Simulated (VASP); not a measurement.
# Co3Si (P6_3/mmc) in VASP: further runs

The runs below take Co3Si through single point, relaxation of shape and atoms at fixed volume, with PBEsol.

Everything below comes from runs of VASP 6.6.1. Logs are shortened: lines on timing, memory, paths and dates and some standing lists are left out, and cuts for length are marked.

### 1 The cell of the first run

Symmetry: P6_3/mmc, No. 194, hexagonal system. The conventional cell has a = 4.889 Å, b = 4.889 Å, c = 3.904 Å, α = 90.00°, β = 90.00°, γ = 120.00°. Co (site symmetry mm2) has 8 Co at 2.41 to 2.45 Å and 4 Si at 2.41 to 2.44 Å within 3.2 Å. Within 3.2 Å of Si (site symmetry -6m2) lie 12 Co at 2.41 to 2.44 Å.

### 2 Single point, PBEsol

Input file INCAR:

```
SYSTEM = Co3Si
PREC     = Accurate       ! precision mode
ENCUT    = 520            ! plane-wave cutoff, eV
EDIFF    = 1E-7           ! SCF threshold, eV
ISMEAR   = 0              ! smearing method
SIGMA    = 0.15           ! smearing width, eV
LREAL    = .FALSE.        ! projectors in reciprocal space
LASPH    = .TRUE.         ! aspherical terms in the spheres
NELM     = 80             ! most SCF steps
ALGO     = Fast           ! electronic algorithm
ISIF     = 2              ! what is computed and relaxed
LWAVE    = .FALSE.        ! write WAVECAR
LCHARG   = .TRUE.         ! write CHGCAR
GGA      = PS             ! functional
LELF     = .TRUE.         ! ELF
LVHAR    = .TRUE.       
NBANDS   = 41             ! bands
```

Input file KPOINTS:

```
Automatic mesh
0
G
  12 12 10
  0 0 0
```

Input file POSCAR:

```
Co3Si
1.0
    4.8891302239      0.0000000000      0.0000000000
   -2.4445651119      4.2341109763      0.0000000000
    0.0000000000      0.0000000000      3.9040737741
Co Si
6 2
Direct
    0.1664189026      0.3328378052      0.7500000000
    0.6671621948      0.8335810974      0.7500000000
    0.1664189026      0.8335810974      0.7500000000
    0.8335810974      0.6671621948      0.2500000000
    0.3328378052      0.1664189026      0.2500000000
    0.8335810974      0.1664189026      0.2500000000
    0.6666666667      0.3333333333      0.7500000000
    0.3333333333      0.6666666667      0.2500000000
```

Potentials or basis: VASP PAW PBE potentials, release 64 (Co, Si).

On the command line:

```sh
$ cat potpaw_PBE.64/Co/POTCAR potpaw_PBE.64/Si/POTCAR > POTCAR
$ mpirun -np 1 vasp_std > vasp.out
```

OUTCAR:

```text
SYSTEM = Co3Si
   PREC = Accurate
   ENCUT = 520
   EDIFF = 1E-7
   ISMEAR = 0
   LREAL = .FALSE.
   LASPH = .TRUE.
   NELM = 80
   ISIF = 2
   GGA = PS

 ion  position               nearest neighbor table
   1  0.166  0.333  0.750-   5 2.41   5 2.41   6 2.41   6 2.41   8 2.41   8 2.41   3 2.44   2 2.44
                             7 2.44   7 2.44   3 2.45   2 2.45
   2  0.667  0.834  0.750-   4 2.41   4 2.41   6 2.41   6 2.41   8 2.41   8 2.41   3 2.44   1 2.44
                             7 2.44   7 2.44   3 2.45   1 2.45
   3  0.166  0.834  0.750-   5 2.41   5 2.41   4 2.41   4 2.41   8 2.41   8 2.41   1 2.44   2 2.44
                             7 2.44   7 2.44   1 2.45   2 2.45
   4  0.834  0.667  0.250-   2 2.41   2 2.41   3 2.41   3 2.41   7 2.41   7 2.41   6 2.44   5 2.44
                             8 2.44   8 2.44   6 2.45   5 2.45
   5  0.333  0.166  0.250-   1 2.41   1 2.41   3 2.41   3 2.41   7 2.41   7 2.41   6 2.44   4 2.44
                             8 2.44   8 2.44   6 2.45   4 2.45
   6  0.834  0.166  0.250-   2 2.41   2 2.41   1 2.41   1 2.41   7 2.41   7 2.41   4 2.44   5 2.44
                             8 2.44   8 2.44   4 2.45   5 2.45
   7  0.667  0.333  0.750-   6 2.41   6 2.41   4 2.41   4 2.41   5 2.41   5 2.41   2 2.44   1 2.44
                             3 2.44   3 2.44   2 2.44   1 2.44
   8  0.333  0.667  0.250-   3 2.41   3 2.41   1 2.41   1 2.41   2 2.41   2 2.41   5 2.44   4 2.44
                             6 2.44   6 2.44   5 2.44   4 2.44

  LATTYP: Found a hexagonal cell.
 ALAT       =     4.8891302239
 C/A-ratio  =     0.7985211265

  Lattice vectors:

 A1 = (   4.8891302239,   0.0000000000,   0.0000000000)
 A2 = (  -2.4445651119,   4.2341109763,   0.0000000000)
 A3 = (   0.0000000000,   0.0000000000,   3.9040737741)

Analysis of symmetry for initial positions (statically):
=====================================================================
 Subroutine PRICEL returns:
 Original cell was already a primitive cell.

 Routine SETGRP: Setting up the symmetry group for a
 hexagonal supercell.

 Subroutine GETGRP returns: Found 24 space group operations
 (whereof 12 operations were pure point group operations)
 out of a pool of 24 trial point group operations.

The static configuration has the point symmetry D_3d.
 The point group associated with its full space group is D_6h.

Analysis of symmetry for dynamics (positions and initial velocities):
=====================================================================
 Subroutine PRICEL returns:
 Original cell was already a primitive cell.

 Routine SETGRP: Setting up the symmetry group for a
 hexagonal supercell.

 Subroutine GETGRP returns: Found 24 space group operations
 (whereof 12 operations were pure point group operations)
 out of a pool of 24 trial point group operations.

The dynamic configuration has the point symmetry D_3d.
 The point group associated with its full space group is D_6h.

 Subroutine INISYM returns: Found 24 space group operations
 (whereof 12 operations are pure point group operations),
 and found     1 'primitive' translations

----------------------------------------------------------------------------------------

                                     Primitive cell

  volume of cell :      80.8187

  direct lattice vectors                    reciprocal lattice vectors
     4.889130224  0.000000000  0.000000000     0.204535358  0.118088544  0.000000000
    -2.444565112  4.234110976  0.000000000     0.000000000  0.236177088  0.000000000
     0.000000000  0.000000000  3.904073774     0.000000000  0.000000000  0.256142701

  length of vectors
     4.889130224  4.889130224  3.904073774     0.236177088  0.236177088  0.256142701

  position of ions in fractional coordinates (direct lattice)
     0.166418903  0.332837805  0.750000000
     0.667162195  0.833581097  0.750000000
     0.166418903  0.833581097  0.750000000
     0.833581097  0.667162195  0.250000000
     0.332837805  0.166418903  0.250000000
     0.833581097  0.166418903  0.250000000
     0.666666667  0.333333333  0.750000000
     0.333333333  0.666666667  0.250000000

  ion indices of the primitive-cell ions
   primitive index   ion index
                 1           1
                 2           2
                 3           3
                 4           4
                 5           5
                 6           6
                 7           7
                 8           8

----------------------------------------------------------------------------------------

 KPOINTS: Automatic mesh

Automatic generation of k-mesh.
 Grid dimensions read from file:
 generate k-points for:   12   12   10

 Generating k-lattice:

  Cartesian coordinates                     Fractional coordinates (reciprocal lattice)
     0.017044613  0.009840712  0.000000000     0.083333333  0.000000000  0.000000000
     0.000000000  0.019681424  0.000000000     0.000000000  0.083333333  0.000000000
     0.000000000  0.000000000  0.025614270     0.000000000  0.000000000  0.100000000

  Length of vectors
     0.019681424  0.019681424  0.025614270

  Shift w.r.t. Gamma in fractional coordinates (k-lattice)
     0.000000000  0.000000000  0.000000000

 Subroutine IBZKPT returns following result:
 ===========================================

 Found    114 irreducible k-points:

 Following reciprocal coordinates:
            Coordinates               Weight
  0.000000  0.000000  0.000000      1.000000
  0.083333  0.000000  0.000000      6.000000
  0.166667 -0.000000  0.000000      6.000000
  0.250000  0.000000  0.000000      6.000000
  0.333333  0.000000  0.000000      6.000000
  0.416667  0.000000  0.000000      6.000000
[... 16 lines left out ...]
  0.250000  0.000000  0.100000     12.000000
  0.333333  0.000000  0.100000     12.000000
 [... further k-points ...]
   k-points           NKPTS =    114   k-points in BZ     NKDIM =    114   number of bands    NBANDS=     41
   number of dos      NEDOS =    301   number of ions     NIONS =      8
   total plane-waves  NPLWV =  38880
   dimension x,y,z NGX =    36 NGY =   36 NGZ =   30
   dimension x,y,z NGXF=    72 NGYF=   72 NGZF=   60
   ions per type =               6   2
   NGX,Y,Z   is equivalent  to a cutoff of  12.24, 12.24, 12.77 a.u.
   NGXF,Y,Z  is equivalent  to a cutoff of  24.48, 24.48, 25.55 a.u.
 SYSTEM =  Co3Si
   PREC   = accura    normal or accurate (medium, high low for compatibility)
   ISTART =      0    job   : 0-new  1-cont  2-samecut
   ICHARG =      2    charge: 1-file 2-atom 10-const
   ISPIN  =      1    spin polarized calculation?
   LNONCOLLINEAR =      F non collinear calculations
   LSORBIT =      F    spin-orbit coupling
   LASPH  =      T    aspherical Exc in radial PAW
   ENCUT  =  520.0 eV  38.22 Ry    6.18 a.u.   9.09  9.09  7.26*2*pi/ulx,y,z
   NELM   =     80;   NELMIN=  2; NELMDL= -5     # of ELM steps
   EDIFF  = 0.1E-06   stopping-criterion for ELM
   LREAL  =      F    real-space projection
   EDIFFG = 0.1E-05   stopping-criterion for IOM
   NSW    =      0    number of steps for IOM
   IBRION =     -1    ionic relax: 0-MD 1-quasi-New 2-CG
   NFREE  =      0    steps in history (QN), initial steepest desc. (CG)
   ISIF   =      2    stress and relaxation
   ISYM   =      2    0-nonsym 1-usesym 2-fastsym
   POTIM  = 0.5000    time-step for ionic-motion
   TEBEG  =    0.0;   TEEND  =   0.0 temperature during run
   PSTRESS=    0.0 pullay stress
   NELECT =      62.0000    total number of electrons
   NUPDOWN=      -1.0000    fix difference up-down
   EMIN   =  10.00;   EMAX   =-10.00  energy-range for DOS
   EFERMI =   0.00;   METHOD = LEGACY
   ISMEAR =     0;   SIGMA  =   0.15  broadening in eV -4-tet -1-fermi 0-gaus
   EFERMI_NEDOS =   21; number of points for ismear=-14 and -15
   IALGO  =     68    algorithm
   IMIX   =      4    mixing-type and parameters
     AMIX     =   0.40;   BMIX     =  1.00
     AMIX_MAG =   1.60;   BMIX_MAG =  1.00
  volume/ion in A,a.u.               =      10.10        68.17
  Fermi-wavevector in a.u.,A,eV,Ry     =   1.498654  2.832046 30.558202  2.245964
  Thomas-Fermi vector in A             =   2.610385
   LORBIT       =      0    0 simple, 1 ext, 2 COOP (PROOUT), +10 PAW based schemes
   GGA     = PS    functional components
   LHFCALC =     F    Hartree Fock is set to
   AEXX    =    0.0000 exact exchange contribution
   IVDW    =     0    specifies the selected vdW correction
   LEPSILON=     F    determine dielectric tensor
   LRPA    =     F    only Hartree local field effects (RPA)
 non-spin polarized calculation
 RMM-DIIS sequential band-by-band and
 Gauss-broadening in eV      SIGMA  =   0.15
  energy-cutoff  :      520.00
  volume of cell :       80.82
 maximum number of plane-waves:      2202
   NGX = 19   NGY = 19   NGZ = 15

 number of electron      61.9999958 magnetization

 Free energy of the ion-electron system (eV)
  ---------------------------------------------------
  ext. energy  EPLUGINS =         0.00000000
  ---------------------------------------------------
  free energy    TOTEN  =       -60.84122702 eV

  energy without entropy =      -60.74184349  energy(sigma->0) =      -60.79153526

 E-fermi :  11.9960     XC(G=0): -13.6933

 val. band max:       11.9947904715   @ k =   0.2500   0.1667   0.4000
 cond. band min:      11.9964732081   @ k =   0.3333   0.0833   0.4000
 fundamental gap:      0.0016827366
 Fermi energy:        11.9959714315

 k-point     1 :       0.0000    0.0000    0.0000
  band No.  band energies     occupation
      1      -0.2156      2.00000
      2       3.6891      2.00000
      3       6.9754      2.00000
      4       7.1421      2.00000
      5       7.1421      2.00000
      6       7.2018      2.00000
[... 33 lines left out ...]
     40      16.9608      0.00000
     41      19.0487      0.00000

 k-point     2 :       0.0833    0.0000    0.0000
  band No.  band energies     occupation
      1      -0.1600      2.00000
      2       3.6580      2.00000
      3       6.6789      2.00000
      4       6.7644      2.00000
      5       6.9951      2.00000
      6       7.3728      2.00000
[... 33 lines left out ...]
     40      16.9327      0.00000
     41      18.7264      0.00000

 k-point     3 :       0.1667   -0.0000    0.0000
  band No.  band energies     occupation
      1       0.0050      2.00000
      2       3.5423      2.00000
      3       6.1751      2.00000
      4       6.3966      2.00000
      5       7.0531      2.00000
      6       7.3656      2.00000
[... 33 lines left out ...]
     40      16.8181      0.00000
     41      18.2642      0.00000

 k-point     4 :       0.2500    0.0000    0.0000
  band No.  band energies     occupation
      1       0.2726      2.00000
      2       3.2911      2.00000
      3       5.7872      2.00000
      4       6.0908      2.00000
      5       7.1462      2.00000
      6       7.3342      2.00000
[... 825 lines left out ...]
     40      16.6866      0.00000
     41      18.4747      0.00000

 k-point    23 :       0.2500    0.0000    0.1000
  band No.  band energies     occupation
      1       0.3644      2.00000
      2       3.3044      2.00000
      3       5.7759      2.00000
      4       6.1567      2.00000
      5       7.0269      2.00000
      6       7.4193      2.00000
[... 33 lines left out ...]
     40      16.9133      0.00000
     41      18.1339      0.00000

 k-point    24 :       0.3333    0.0000    0.1000
  band No.  band energies     occupation
      1       0.7164      2.00000
      2       2.9344      2.00000
      3       5.5591      2.00000
      4       5.9338      2.00000
      5       7.0232      2.00000
      6       7.4211      2.00000
[... 33 lines left out ...]
     40      16.9909      0.00000
     41      17.7728      0.00000

 [... further k-points ...]

------------------------ aborting loop because EDIFF is reached ----------------------------------------

  FORCE on cell =-STRESS in cart. coord.  units (eV):
  Direction    XX          YY          ZZ          XY          YZ          ZX
  --------------------------------------------------------------------------------------
  -------------------------------------------------------------------------------------
  Total       -0.1164197     -0.1164197     -0.1631098     -0.0000000     -0.0000000      0.0000000
  in kB       -2.3079443     -2.3079443     -3.2335441     -0.0000000     -0.0000000      0.0000000
  external PRESSURE =      -2.6164776 kB  Pullay stress =       0.0000000 kB

 VOLUME and BASIS-vectors are now :
 -----------------------------------------------------------------------------
  energy-cutoff  :      520.00
  volume of cell :       80.82
      direct lattice vectors                 reciprocal lattice vectors
     4.889130224  0.000000000  0.000000000     0.204535358  0.118088544  0.000000000
    -2.444565112  4.234110976  0.000000000     0.000000000  0.236177088  0.000000000
     0.000000000  0.000000000  3.904073774     0.000000000  0.000000000  0.256142701

 POSITION                                       TOTAL-FORCE (eV/Angst)
 -----------------------------------------------------------------------------------
      0.00000      1.40927      2.92806        -0.000000     -0.016075      0.000000
      1.22410      3.52947      2.92806         0.013921      0.008038      0.000000
     -1.22410      3.52947      2.92806        -0.013921      0.008038      0.000000
      2.44457      2.82484      0.97602         0.000000      0.016075     -0.000000
      1.22047      0.70464      0.97602        -0.013921     -0.008038      0.000000
      3.66866      0.70464      0.97602         0.013921     -0.008038     -0.000000
      2.44457      1.41137      2.92806         0.000000     -0.000000      0.000000
     -0.00000      2.82274      0.97602         0.000000      0.000000      0.000000
 -----------------------------------------------------------------------------------
    total drift:                               -0.000000      0.000000     -0.000000

  FREE ENERGIE OF THE ION-ELECTRON SYSTEM (eV)
  ---------------------------------------------------
  free  energy   TOTEN  =       -60.8412270179 eV

  energy  without entropy=      -60.7418434928  energy(sigma->0) =      -60.79153526
```

Run time: 7.9 min. Hardware: 1 thread of Intel Xeon Platinum 8375C at 2.90GHz (Ice Lake), shared host; peak memory 0.39 GiB.

Results:

```yaml
Free_energy: -60.8412 eV
Pressure: -0.3 GPa
Largest_force: 0.016 eV/Å
Band_gap_on_the_k_mesh: zero (bands 31 and 32 overlap by 0.58 eV)
```

Forces on the atoms (eV/Å):
```
Co   0.000 -0.016  0.000
Co   0.014  0.008  0.000
Co  -0.014  0.008  0.000
Co   0.000  0.016  0.000
Co  -0.014 -0.008  0.000
Co   0.014 -0.008  0.000
Si   0.000  0.000  0.000
Si   0.000  0.000  0.000
```

Stress tensor (GPa, compression positive):
```
-0.23  0.00  0.00
 0.00 -0.23  0.00
 0.00  0.00 -0.32
```

Levels at points of the mesh, in eV from the Fermi level:
```csv
k point,band 28,band 29,band 30,band 31,band 32,band 33,band 34,band 35
"(0.00, 0.00, 0.00)",-0.41,-0.41,-0.28,0.41,0.58,0.61,0.80,1.15
"(0.50, 0.00, 0.00)",-0.65,-0.44,-0.35,-0.35,0.38,0.43,1.21,2.24
"(0.00, 0.00, 0.50)",-0.31,-0.31,-0.31,0.01,0.01,0.53,0.53,0.60
"(0.50, 0.00, 0.50)",-0.77,-0.29,-0.29,0.01,0.01,0.26,0.26,0.94
```

Caveat: the PAW data sets were made with another functional, which shifts forces and pressure a little; the run has no spin polarisation. Spin polarisation is off, so any magnetic state and its effect on volume and gap are missing.

(Part 1 of 2 ends here.)
